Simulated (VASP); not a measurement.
# WSeS (v_r1.a) in VASP: single point with PBEsol+D4

Aim: the single point of WSeS (v_r1.a) with PBEsol+D4.

All numbers are computed with VASP 6.6.1; they aren't measurements. Logs are shortened: lines on timing, memory, paths and dates and some standing lists are left out, and cuts for length are marked.

## (1) The cell of the first run

The cell holds a slab with vacuum, 3 atoms: a = 3.231 Å, b = 3.231 Å, c = 26.000 Å, α = 90.00°, β = 90.00°, γ = 120.00°.

## (2) Single point, PBEsol+D4

Contents of INCAR:

```
SYSTEM = WSeS
PREC = Accurate
ENCUT = 400
EDIFF = 1E-6
ISMEAR = 0
SIGMA = 0.04
LREAL = .FALSE.
LASPH = .TRUE.
NELM = 120
ALGO = Normal
ISIF = 2
LWAVE = .FALSE.
LCHARG = .TRUE.
LDIPOL = .TRUE.
IDIPOL = 3
DIPOL = 0.5 0.5 0.356
GGA = PS
IVDW = 13
LELF = .TRUE.
LVHAR = .TRUE.
LVACPOTAV = .TRUE.
NBANDS = 20
GGA_COMPAT = .FALSE.
NELMDL = -8
```

Contents of KPOINTS:

```
Automatic mesh
0
G
  12 12 1
  0 0 0
```

Contents of POSCAR:

```
WSeS
1.0
    3.2309825678      0.0000000000      0.0000000000
   -1.6154912839      2.7981129829      0.0000000000
    0.0000000000      0.0000000000     26.0000000000
S W Se
1 1 1
Direct
    0.6666666667      0.3333333333      0.2954868618
    0.3333333333      0.6666666667      0.3540385956
    0.6666666667      0.3333333333      0.4191900154
```

Potentials or basis: VASP PAW PBE potentials, release 64 (S, W_sv, Se).

Run with:

```console
cat potpaw_PBE.64/S/POTCAR potpaw_PBE.64/W_sv/POTCAR potpaw_PBE.64/Se/POTCAR > POTCAR
mpirun -np 1 vasp_std > vasp.out
```

OUTCAR:

```text
SYSTEM = WSeS
   PREC = Accurate
   ENCUT = 400
   EDIFF = 1E-6
   ISMEAR = 0
   LREAL = .FALSE.
   LASPH = .TRUE.
   NELM = 120
   ISIF = 2
   GGA = PS
   IVDW = 13
   NELMDL = -8

 ion  position               nearest neighbor table
   1  0.667  0.333  0.295-   2 2.41   2 2.41   2 2.41
   2  0.333  0.667  0.354-   1 2.41   1 2.41   1 2.41   3 2.52   3 2.52   3 2.52
   3  0.667  0.333  0.419-   2 2.52   2 2.52   2 2.52

  LATTYP: Found a hexagonal cell.
 ALAT       =     3.2309825678
 C/A-ratio  =     8.0470876752

  Lattice vectors:

 A1 = (   3.2309825678,   0.0000000000,   0.0000000000)
 A2 = (  -1.6154912839,   2.7981129829,   0.0000000000)
 A3 = (   0.0000000000,   0.0000000000,  26.0000000000)

Analysis of symmetry for initial positions (statically):
=====================================================================
 Subroutine PRICEL returns:
 Original cell was already a primitive cell.

 Routine SETGRP: Setting up the symmetry group for a
 hexagonal supercell.

 Subroutine GETGRP returns: Found  6 space group operations
 (whereof  6 operations were pure point group operations)
 out of a pool of 24 trial point group operations.

The static configuration has the point symmetry C_3v.

Analysis of symmetry for dynamics (positions and initial velocities):
=====================================================================
 Subroutine PRICEL returns:
 Original cell was already a primitive cell.

 Routine SETGRP: Setting up the symmetry group for a
 hexagonal supercell.

 Subroutine GETGRP returns: Found  6 space group operations
 (whereof  6 operations were pure point group operations)
 out of a pool of 24 trial point group operations.

The dynamic configuration has the point symmetry C_3v.

 Subroutine INISYM returns: Found  6 space group operations
 (whereof  6 operations are pure point group operations),
 and found     1 'primitive' translations

----------------------------------------------------------------------------------------

                                     Primitive cell

  volume of cell :     235.0570

  direct lattice vectors                    reciprocal lattice vectors
     3.230982568  0.000000000  0.000000000     0.309503372  0.178691855  0.000000000
    -1.615491284  2.798112983  0.000000000     0.000000000  0.357383710  0.000000000
     0.000000000  0.000000000 26.000000000     0.000000000  0.000000000  0.038461538

  length of vectors
     3.230982568  3.230982568 26.000000000     0.357383710  0.357383710  0.038461538

  position of ions in fractional coordinates (direct lattice)
     0.666666667  0.333333333  0.295486862
     0.333333333  0.666666667  0.354038596
     0.666666667  0.333333333  0.419190015

  ion indices of the primitive-cell ions
   primitive index   ion index
                 1           1
                 2           2
                 3           3

----------------------------------------------------------------------------------------

 KPOINTS: Automatic mesh

Automatic generation of k-mesh.
 Grid dimensions read from file:
 generate k-points for:   12   12    1

 Generating k-lattice:

  Cartesian coordinates                     Fractional coordinates (reciprocal lattice)
     0.025791948  0.014890988  0.000000000     0.083333333  0.000000000  0.000000000
     0.000000000  0.029781976  0.000000000     0.000000000  0.083333333  0.000000000
     0.000000000  0.000000000  0.038461538     0.000000000  0.000000000  1.000000000

  Length of vectors
     0.029781976  0.029781976  0.038461538

  Shift w.r.t. Gamma in fractional coordinates (k-lattice)
     0.000000000  0.000000000  0.000000000

 Subroutine IBZKPT returns following result:
 ===========================================

 Found     19 irreducible k-points:

 Following reciprocal coordinates:
            Coordinates               Weight
  0.000000  0.000000  0.000000      1.000000
  0.083333  0.000000  0.000000      6.000000
  0.166667  0.000000  0.000000      6.000000
  0.250000  0.000000  0.000000      6.000000
  0.333333  0.000000  0.000000      6.000000
  0.416667  0.000000  0.000000      6.000000
[... 11 lines left out ...]
  0.333333  0.250000  0.000000     12.000000
  0.333333  0.333333  0.000000      2.000000
   k-points           NKPTS =     19   k-points in BZ     NKDIM =     19   number of bands    NBANDS=     20
   number of dos      NEDOS =    301   number of ions     NIONS =      3
   total plane-waves  NPLWV = 103680
   dimension x,y,z NGX =    24 NGY =   24 NGZ =  180
   dimension x,y,z NGXF=    48 NGYF=   48 NGZF=  360
   ions per type =               1   1   1
   NGX,Y,Z   is equivalent  to a cutoff of  12.35, 12.35, 11.51 a.u.
   NGXF,Y,Z  is equivalent  to a cutoff of  24.70, 24.70, 23.02 a.u.
 SYSTEM =  WSeS
   PREC   = accura    normal or accurate (medium, high low for compatibility)
   ISTART =      0    job   : 0-new  1-cont  2-samecut
   ICHARG =      2    charge: 1-file 2-atom 10-const
   ISPIN  =      1    spin polarized calculation?
   LNONCOLLINEAR =      F non collinear calculations
   LSORBIT =      F    spin-orbit coupling
   LASPH  =      T    aspherical Exc in radial PAW
   ENCUT  =  400.0 eV  29.40 Ry    5.42 a.u.   5.27  5.27 42.40*2*pi/ulx,y,z
   NELM   =    120;   NELMIN=  2; NELMDL= -8     # of ELM steps
   EDIFF  = 0.1E-05   stopping-criterion for ELM
   LREAL  =      F    real-space projection
   EDIFFG = 0.1E-04   stopping-criterion for IOM
   NSW    =      0    number of steps for IOM
   IBRION =     -1    ionic relax: 0-MD 1-quasi-New 2-CG
   NFREE  =      0    steps in history (QN), initial steepest desc. (CG)
   ISIF   =      2    stress and relaxation
   ISYM   =      2    0-nonsym 1-usesym 2-fastsym
   POTIM  = 0.5000    time-step for ionic-motion
   TEBEG  =    0.0;   TEEND  =   0.0 temperature during run
   PSTRESS=    0.0 pullay stress
   NELECT =      26.0000    total number of electrons
   NUPDOWN=      -1.0000    fix difference up-down
   EMIN   =  10.00;   EMAX   =-10.00  energy-range for DOS
   EFERMI =   0.00;   METHOD = LEGACY
   ISMEAR =     0;   SIGMA  =   0.04  broadening in eV -4-tet -1-fermi 0-gaus
   EFERMI_NEDOS =   21; number of points for ismear=-14 and -15
   IALGO  =     38    algorithm
   IMIX   =      4    mixing-type and parameters
     AMIX     =   0.40;   BMIX     =  1.00
     AMIX_MAG =   1.60;   BMIX_MAG =  1.00
  volume/ion in A,a.u.               =      78.35       528.75
  Fermi-wavevector in a.u.,A,eV,Ry     =   0.785853  1.485048  8.402490  0.617566
  Thomas-Fermi vector in A             =   1.890274
   LORBIT       =      0    0 simple, 1 ext, 2 COOP (PROOUT), +10 PAW based schemes
   GGA     = PS    functional components
   LHFCALC =     F    Hartree Fock is set to
   AEXX    =    0.0000 exact exchange contribution
   IVDW    =    13    specifies the selected vdW correction
   LEPSILON=     F    determine dielectric tensor
   LRPA    =     F    only Hartree local field effects (RPA)
 non-spin polarized calculation
 Gauss-broadening in eV      SIGMA  =   0.04
  energy-cutoff  :      400.00
  volume of cell :      235.06
 maximum number of plane-waves:      4291
 NGX is ok and might be reduce to    24
   NGX = 11   NGY = 11   NGZ = 85

 dipolmoment           0.000000      0.000000      0.000016 electrons x Angstroem

 number of electron      26.0000004 magnetization

 dipolmoment           0.000000      0.000000     -0.033487 electrons x Angstroem

 Free energy of the ion-electron system (eV)
  ---------------------------------------------------
  ext. energy  EPLUGINS =         0.00000000
  ---------------------------------------------------
  free energy    TOTEN  =       -24.20809372 eV

  energy without entropy =      -24.20809372  energy(sigma->0) =      -24.20809372

 E-fermi :  -2.3410     XC(G=0):  -3.0438

 val. band max:       -2.6466525879   @ k =   0.3333   0.3333   0.0000
 cond. band min:      -0.9252150746   @ k =   0.3333   0.3333   0.0000
 fundamental gap:      1.7214375133
 Fermi energy:        -2.3409566101

 k-point     1 :       0.0000    0.0000    0.0000
  band No.  band energies     occupation
      1     -76.5601      2.00000
      2     -40.8167      2.00000
      3     -40.6686      2.00000
      4     -40.6686      2.00000
      5     -17.5012      2.00000
      6     -15.9130      2.00000
[... 12 lines left out ...]
     19       2.5778      0.00000
     20       2.8434      0.00000

 k-point     2 :       0.0833    0.0000    0.0000
  band No.  band energies     occupation
      1     -76.5592      2.00000
      2     -40.8131      2.00000
      3     -40.6883      2.00000
      4     -40.6732      2.00000
      5     -17.3900      2.00000
      6     -15.8645      2.00000
[... 12 lines left out ...]
     19       2.8640      0.00000
     20       2.9789      0.00000

 k-point     3 :       0.1667    0.0000    0.0000
  band No.  band energies     occupation
      1     -76.5567      2.00000
      2     -40.8032      2.00000
      3     -40.7416      2.00000
      4     -40.6857      2.00000
      5     -17.0717      2.00000
      6     -15.7264      2.00000
[... 12 lines left out ...]
     19       3.3529      0.00000
     20       3.3765      0.00000

 k-point     4 :       0.2500    0.0000    0.0000
  band No.  band energies     occupation
      1     -76.5533      2.00000
      2     -40.8136      2.00000
      3     -40.7895      2.00000
      4     -40.7026      2.00000
      5     -16.5943      2.00000
      6     -15.5233      2.00000
[... 314 lines left out ...]
 k-point    18 :       0.3333    0.2500    0.0000
  band No.  band energies     occupation
      1     -76.5452      2.00000
      2     -40.9058      2.00000
      3     -40.8193      2.00000
      4     -40.7573      2.00000
      5     -15.1677      2.00000
      6     -14.9143      2.00000
[... 12 lines left out ...]
     19       4.8508      0.00000
     20       6.2274      0.00000

 k-point    19 :       0.3333    0.3333    0.0000
  band No.  band energies     occupation
      1     -76.5448      2.00000
      2     -40.8836      2.00000
      3     -40.8535      2.00000
      4     -40.7555      2.00000
      5     -15.0756      2.00000
      6     -14.8670      2.00000
[... 12 lines left out ...]
     19       4.1844      0.00000
     20       6.5288      0.00000

------------------------ aborting loop because EDIFF is reached ----------------------------------------

  DFT-D4 for vdW energy calculation

  Edisp (eV):   -0.54194

  FORCE on cell =-STRESS in cart. coord.  units (eV):
  Direction    XX          YY          ZZ          XY          YZ          ZX
  --------------------------------------------------------------------------------------
  -------------------------------------------------------------------------------------
  Total      -1.10444    -1.10444     0.14182     0.00000     0.00000     0.00000
  in kB      -7.52799    -7.52799     0.96665     0.00000     0.00000     0.00000
  external pressure =       -4.70 kB  Pullay stress =        0.00 kB

 VOLUME and BASIS-vectors are now :
 -----------------------------------------------------------------------------
  energy-cutoff  :      400.00
  volume of cell :      235.06
      direct lattice vectors                 reciprocal lattice vectors
     3.230982568  0.000000000  0.000000000     0.309503372  0.178691855  0.000000000
    -1.615491284  2.798112983  0.000000000     0.000000000  0.357383710  0.000000000
     0.000000000  0.000000000 26.000000000     0.000000000  0.000000000  0.038461538

 POSITION                                       TOTAL-FORCE (eV/Angst)
 -----------------------------------------------------------------------------------
      1.61549      0.93270      7.68266         0.000000     -0.000000     -0.023031
     -0.00000      1.86541      9.20500         0.000000      0.000000     -0.051018
      1.61549      0.93270     10.89894        -0.000000     -0.000000      0.074050
 -----------------------------------------------------------------------------------
    total drift:                                0.000000      0.000000      0.000214

  FREE ENERGIE OF THE ION-ELECTRON SYSTEM (eV)
  ---------------------------------------------------
  free  energy   TOTEN  =       -24.7500351627 eV

  energy  without entropy=      -24.7500351627  energy(sigma->0) =      -24.75003516

 vacuum level on the upper side and lower side of the slab         2.501         3.171
```

Run time: 71 s. Hardware: 1 thread of Intel Xeon Platinum 8488C (Sapphire Rapids), shared host; peak memory 0.34 GiB.

Results:

- Free energy: -24.7500 eV
- Largest force: 0.074 eV/Å
- Band gap on the k mesh: 1.72 eV, direct
- Dispersion energy per atom: -0.181 eV

Forces in eV/Å, atoms in the order of the input:
```
S    0.000  0.000 -0.023
W    0.000  0.000 -0.051
Se   0.000  0.000  0.074
```

Caveat: the PAW data sets were made with another functional, which shifts forces and pressure a little; spin-orbit coupling is left out, which moves the levels of the heavy elements.
